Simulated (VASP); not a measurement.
# ScAsSe4 (P4/mmm) in VASP: relaxation of cell and atoms with PBE

Aim: the relaxation of cell and atoms of ScAsSe4 with PBE.

Program: VASP 6.6.1. These are calculated values, not measurements. Logs are shortened: lines on timing, memory, paths and dates and some standing lists are left out, and cuts for length are marked.

## 1. The cell of the first run

It takes space group P4/mmm (No. 123, tetragonal). The conventional cell has a = 3.337 Å, b = 3.337 Å, c = 12.574 Å, α = 90.00°, β = 90.00°, γ = 90.00°. Sc (site symmetry 4/mmm) has 8 Se at 2.91 Å and 4 Sc at 3.34 Å within 3.8 Å. As (site symmetry 4/mmm) has 8 Se at 2.91 Å and 4 As at 3.34 Å within 3.8 Å. Se (site symmetry 4mm) has 6 Se at 2.88 to 3.41 Å and 4 Sc at 2.91 Å within 3.8 Å. Within 3.8 Å of Se (site symmetry 4mm) lie 6 Se at 2.88 to 3.41 Å and 4 As at 2.91 Å.

The cell was generated, and may not be a known phase.

## 2. Relaxation of cell and atoms, PBE

INCAR reads:

```
PREC = Accurate
ENCUT = 500
EDIFF = 1E-7
ISMEAR = 0
SIGMA = 0.15
LREAL = F
LASPH = T
NELM = 120
ALGO = Normal
ISIF = 3
LWAVE = F
LCHARG = F
GGA = PE
IBRION = 2
NSW = 36
EDIFFG = -0.08
GGA_COMPAT = F
NELMIN = 4
```

KPOINTS reads:

```
regular mesh
0
Gamma
  4 4 1
```

POSCAR reads:

```
ScAsSe4
1.0
    3.3367603900      0.0000000000      0.0000000000
    0.0000000000      3.3367603900      0.0000000000
    0.0000000000      0.0000000000     12.5739521100
Sc As Se
1 1 4
Direct
    0.0000000000      0.0000000000      0.5000000000
    0.0000000000      0.0000000000      0.0000000000
    0.5000000000      0.5000000000      0.3645260000
    0.5000000000      0.5000000000      0.8643389900
    0.5000000000      0.5000000000      0.1356610100
    0.5000000000      0.5000000000      0.6354740000
```

Potentials or basis: VASP PAW PBE potentials, release 64 (Sc_sv, As, Se).

The run is started by

```sh
$ cat potpaw_PBE.64/Sc_sv/POTCAR potpaw_PBE.64/As/POTCAR potpaw_PBE.64/Se/POTCAR > POTCAR
$ mpirun -np 1 vasp_std > vasp.out
```

OUTCAR:

```text
PREC = Accurate
   ENCUT = 500
   EDIFF = 1E-7
   ISMEAR = 0
   LREAL = F
   LASPH = T
   NELM = 120
   ISIF = 3
   GGA = PE
   IBRION = 2
   NSW = 36
   EDIFFG = -0.08
   NELMIN = 4

 ion  position               nearest neighbor table
   1  0.000  0.000  0.500-   3 2.91   6 2.91   3 2.91   6 2.91   3 2.91   6 2.91   3 2.91   6 2.91

   2  0.000  0.000  0.000-
   3  0.500  0.500  0.365-   1 2.91   1 2.91   1 2.91   1 2.91
   4  0.500  0.500  0.864-
   5  0.500  0.500  0.136-
   6  0.500  0.500  0.635-   1 2.91   1 2.91   1 2.91   1 2.91

  LATTYP: Found a simple tetragonal cell.
 ALAT       =     3.3367603900
 C/A-ratio  =     3.7683113680

  Lattice vectors:

 A1 = (   3.3367603900,   0.0000000000,   0.0000000000)
 A2 = (   0.0000000000,   3.3367603900,   0.0000000000)
 A3 = (   0.0000000000,   0.0000000000,  12.5739521100)

Analysis of symmetry for initial positions (statically):
=====================================================================
 Subroutine PRICEL returns:
 Original cell was already a primitive cell.

 Routine SETGRP: Setting up the symmetry group for a
 simple tetragonal supercell.

 Subroutine GETGRP returns: Found 16 space group operations
 (whereof 16 operations were pure point group operations)
 out of a pool of 16 trial point group operations.

The static configuration has the point symmetry D_4h.

Analysis of symmetry for dynamics (positions and initial velocities):
=====================================================================
 Subroutine PRICEL returns:
 Original cell was already a primitive cell.

 Routine SETGRP: Setting up the symmetry group for a
 simple tetragonal supercell.

 Subroutine GETGRP returns: Found 16 space group operations
 (whereof 16 operations were pure point group operations)
 out of a pool of 16 trial point group operations.

The dynamic configuration has the point symmetry D_4h.

 Subroutine INISYM returns: Found 16 space group operations
 (whereof 16 operations are pure point group operations),
 and found     1 'primitive' translations

----------------------------------------------------------------------------------------

                                     Primitive cell

  volume of cell :     139.9980

  direct lattice vectors                    reciprocal lattice vectors
     3.336760390  0.000000000  0.000000000     0.299691882  0.000000000  0.000000000
     0.000000000  3.336760390  0.000000000     0.000000000  0.299691882  0.000000000
     0.000000000  0.000000000 12.573952110     0.000000000  0.000000000  0.079529490

  length of vectors
     3.336760390  3.336760390 12.573952110     0.299691882  0.299691882  0.079529490

  position of ions in fractional coordinates (direct lattice)
     0.000000000  0.000000000  0.500000000
     0.000000000  0.000000000  0.000000000
     0.500000000  0.500000000  0.364526000
     0.500000000  0.500000000  0.864338990
     0.500000000  0.500000000  0.135661010
     0.500000000  0.500000000  0.635474000

  ion indices of the primitive-cell ions
   primitive index   ion index
                 1           1
                 2           2
                 3           3
                 4           4
                 5           5
                 6           6

----------------------------------------------------------------------------------------

 KPOINTS: regular mesh

Automatic generation of k-mesh.
 Grid dimensions read from file:
 generate k-points for:    4    4    1

 Generating k-lattice:

  Cartesian coordinates                     Fractional coordinates (reciprocal lattice)
     0.074922970  0.000000000  0.000000000     0.250000000  0.000000000  0.000000000
     0.000000000  0.074922970  0.000000000     0.000000000  0.250000000  0.000000000
     0.000000000  0.000000000  0.079529490     0.000000000  0.000000000  1.000000000

  Length of vectors
     0.074922970  0.074922970  0.079529490

  Shift w.r.t. Gamma in fractional coordinates (k-lattice)
     0.000000000  0.000000000  0.000000000

 Subroutine IBZKPT returns following result:
 ===========================================

 Found      6 irreducible k-points:

 Following reciprocal coordinates:
            Coordinates               Weight
  0.000000  0.000000  0.000000      1.000000
  0.250000  0.000000  0.000000      4.000000
  0.500000  0.000000  0.000000      2.000000
  0.250000  0.250000  0.000000      4.000000
  0.500000  0.250000  0.000000      4.000000
  0.500000  0.500000  0.000000      1.000000
   k-points           NKPTS =      6   k-points in BZ     NKDIM =      6   number of bands    NBANDS=     24
   number of dos      NEDOS =    301   number of ions     NIONS =      6
   total plane-waves  NPLWV =  55296
   dimension x,y,z NGX =    24 NGY =   24 NGZ =   96
   dimension x,y,z NGXF=    48 NGYF=   48 NGZF=  192
   ions per type =               1   1   4
   NGX,Y,Z   is equivalent  to a cutoff of  11.96, 11.96, 12.69 a.u.
   NGXF,Y,Z  is equivalent  to a cutoff of  23.91, 23.91, 25.39 a.u.
 SYSTEM =  unknown system
   PREC   = accura    normal or accurate (medium, high low for compatibility)
   ISTART =      0    job   : 0-new  1-cont  2-samecut
   ICHARG =      2    charge: 1-file 2-atom 10-const
   ISPIN  =      1    spin polarized calculation?
   LNONCOLLINEAR =      F non collinear calculations
   LSORBIT =      F    spin-orbit coupling
   LASPH  =      T    aspherical Exc in radial PAW
   ENCUT  =  500.0 eV  36.75 Ry    6.06 a.u.   6.08  6.08 22.93*2*pi/ulx,y,z
   NELM   =    120;   NELMIN=  4; NELMDL= -5     # of ELM steps
   EDIFF  = 0.1E-06   stopping-criterion for ELM
   LREAL  =      F    real-space projection
   EDIFFG = -.8E-01   stopping-criterion for IOM
   NSW    =     36    number of steps for IOM
   IBRION =      2    ionic relax: 0-MD 1-quasi-New 2-CG
   NFREE  =      1    steps in history (QN), initial steepest desc. (CG)
   ISIF   =      3    stress and relaxation
   ISYM   =      2    0-nonsym 1-usesym 2-fastsym
   POTIM  = 0.5000    time-step for ionic-motion
   TEBEG  =    0.0;   TEEND  =   0.0 temperature during run
   PSTRESS=    0.0 pullay stress
   NELECT =      40.0000    total number of electrons
   NUPDOWN=      -1.0000    fix difference up-down
   EMIN   =  10.00;   EMAX   =-10.00  energy-range for DOS
   EFERMI =   0.00;   METHOD = LEGACY
   ISMEAR =     0;   SIGMA  =   0.15  broadening in eV -4-tet -1-fermi 0-gaus
   EFERMI_NEDOS =   21; number of points for ismear=-14 and -15
   IALGO  =     38    algorithm
   IMIX   =      4    mixing-type and parameters
     AMIX     =   0.40;   BMIX     =  1.00
     AMIX_MAG =   1.60;   BMIX_MAG =  1.00
  volume/ion in A,a.u.               =      23.33       157.46
  Fermi-wavevector in a.u.,A,eV,Ry     =   1.078254  2.037604 15.818550  1.162631
  Thomas-Fermi vector in A             =   2.214187
   LORBIT       =      0    0 simple, 1 ext, 2 COOP (PROOUT), +10 PAW based schemes
   GGA     = PE    functional components
   LHFCALC =     F    Hartree Fock is set to
   AEXX    =    0.0000 exact exchange contribution
   IVDW    =     0    specifies the selected vdW correction
   LEPSILON=     F    determine dielectric tensor
   LRPA    =     F    only Hartree local field effects (RPA)
 conjugate gradient relaxation of ions
 non-spin polarized calculation
 Gauss-broadening in eV      SIGMA  =   0.15
  energy-cutoff  :      500.00
  volume of cell :      140.00
 maximum number of plane-waves:      3608
   NGX = 13   NGY = 13   NGZ = 45

--------------------------------------- Ionic step        1  -------------------------------------------

 number of electron      39.9999997 magnetization

 Free energy of the ion-electron system (eV)
  ---------------------------------------------------
  ext. energy  EPLUGINS =         0.00000000
  ---------------------------------------------------
  free energy    TOTEN  =       -26.77190061 eV

  energy without entropy =      -26.71229741  energy(sigma->0) =      -26.74209901

------------------------ aborting loop because EDIFF is reached ----------------------------------------

  FORCE on cell =-STRESS in cart. coord.  units (eV):
  Direction    XX          YY          ZZ          XY          YZ          ZX
  --------------------------------------------------------------------------------------
  -------------------------------------------------------------------------------------
  Total        3.1243972      3.1243972     -9.1556760      0.0000000     -0.0000000      0.0000000
  in kB       35.7564979     35.7564979   -104.7801832      0.0000000     -0.0000000      0.0000000
  external PRESSURE =     -11.0890625 kB  Pullay stress =       0.0000000 kB
[... 67 lines left out ...]
--------------------------------------- Ionic step        3  -------------------------------------------

 number of electron      39.9999994 magnetization

 E-fermi :   5.8064     XC(G=0): -10.1265

 val. band max:        5.6020296904   @ k =   0.0000   0.0000   0.0000
 cond. band min:       5.8333292373   @ k =   0.2500   0.0000   0.0000
 fundamental gap:      0.2312995469
 Fermi energy:         5.8063575102

 k-point     1 :       0.0000    0.0000    0.0000
  band No.  band energies     occupation
      1     -44.4899      2.00000
      2     -23.1441      2.00000
      3     -23.1267      2.00000
      4     -23.1267      2.00000
      5     -11.1598      2.00000
      6     -10.1234      2.00000
[... 184 lines left out ...]
  FREE ENERGIE OF THE ION-ELECTRON SYSTEM (eV)
  ---------------------------------------------------
  free  energy   TOTEN  =       -22.9140281934 eV

  energy  without entropy=      -22.8628516153  energy(sigma->0) =      -22.88843990

 E-fermi :   4.8697     XC(G=0):  -9.8451

 val. band max:        4.7936981391   @ k =   0.2500   0.0000   0.0000
 cond. band min:       5.0616271653   @ k =   0.5000   0.2500   0.0000
 fundamental gap:      0.2679290262
 Fermi energy:         4.8696925764

 k-point     1 :       0.0000    0.0000    0.0000
  band No.  band energies     occupation
      1     -45.4511      2.00000
      2     -24.1444      2.00000
      3     -23.9856      2.00000
      4     -23.9856      2.00000
      5     -10.8176      2.00000
      6      -9.5033      2.00000
[... 151 lines left out ...]
     23       5.9631      0.00000
     24       5.9631      0.00000

[... ionic steps 4 to 8 ...]

--------------------------------------- Ionic step        9  -------------------------------------------

 number of electron      40.0000004 magnetization

------------------------ aborting loop because EDIFF is reached ----------------------------------------
[... 75 lines left out ...]
--------------------------------------- Ionic step       11  -------------------------------------------

 number of electron      40.0000003 magnetization

 Free energy of the ion-electron system (eV)
  ---------------------------------------------------
  ext. energy  EPLUGINS =         0.00000000
  ---------------------------------------------------
  free energy    TOTEN  =       -28.14045228 eV

  energy without entropy =      -28.11711779  energy(sigma->0) =      -28.12878503

 E-fermi :   4.3255     XC(G=0):  -9.6106

 val. band max:        4.2531269475   @ k =   0.2500   0.0000   0.0000
 cond. band min:       4.4835676428   @ k =   0.5000   0.0000   0.0000
 fundamental gap:      0.2304406953
 Fermi energy:         4.3254696003

 k-point     1 :       0.0000    0.0000    0.0000
  band No.  band energies     occupation
      1     -46.0545      2.00000
      2     -24.7328      2.00000
      3     -24.5862      2.00000
      4     -24.5862      2.00000
      5     -11.0777      2.00000
      6      -9.8471      2.00000
[... 184 lines left out ...]
  FREE ENERGIE OF THE ION-ELECTRON SYSTEM (eV)
  ---------------------------------------------------
  free  energy   TOTEN  =       -28.1404522808 eV

  energy  without entropy=      -28.1171177856  energy(sigma->0) =      -28.12878503

 reached required accuracy - stopping structural energy minimisation
```

Wall time 7.7 min (1 thread of Intel Xeon 8481C, shared host); peak memory 0.24 GiB.

What came out:

| Property | Result |
| --- | --- |
| Free energy | -28.1405 eV |
| Relaxed volume | 23.36 Å³/atom |
| Relaxed cell | a = 3.522 Å, b = 3.522 Å, c = 11.299 Å, α = 90.00°, β = 90.00°, γ = 90.00° |
| Space group after relaxing (to 0.1 Å) | P4/mmm (No. 123) |
| Pressure after relaxing | 0.2 GPa |
| Largest force after relaxing | 0.067 eV/Å |
| Band gap on the k mesh | zero (bands 20 and 21 overlap by 1.63 eV) |

Forces in eV/Å, atoms in the order of the input:
```
Sc   0.000  0.000  0.000
As   0.000  0.000  0.000
Se   0.000  0.000 -0.067
Se   0.000  0.000  0.048
Se   0.000  0.000 -0.048
Se   0.000  0.000  0.067
```

Final structure:
```
Sc As Se
1.0
     3.52228    0.00000    0.00000
     0.00000    3.52228    0.00000
     0.00000    0.00000   11.29880
Sc As Se
1 1 4
Direct
  0.00000 0.00000 0.50000
  0.00000 0.00000 0.00000
  0.50000 0.50000 0.37374
  0.50000 0.50000 0.87136
  0.50000 0.50000 0.12864
  0.50000 0.50000 0.62626
```

Levels at points of the mesh, in eV from the Fermi level:
```csv
k point,band 16,band 17,band 18,band 19,band 20,band 21,band 22,band 23,band 24
"(0.00, 0.00, 0.00)",-1.47,-1.39,-1.39,-0.59,-0.38,-0.38,-0.11,1.55,1.75
"(0.50, 0.00, 0.00)",-2.21,-1.99,-0.96,-0.36,0.16,0.42,0.49,1.12,1.42
"(0.50, 0.50, 0.00)",-4.16,-2.98,-2.98,-1.76,-1.56,-1.47,1.02,1.43,1.43
```

Caveat: the k points lie up to 0.56 Å⁻¹ apart in the final cell, too coarse for converged energies and pressures of a metal; the relaxation stopped at a loose force limit of 0.08 eV/Å, so its end isn't a converged minimum.

The gap in the log of VASP goes by the Fermi energy; the results here count the filled bands.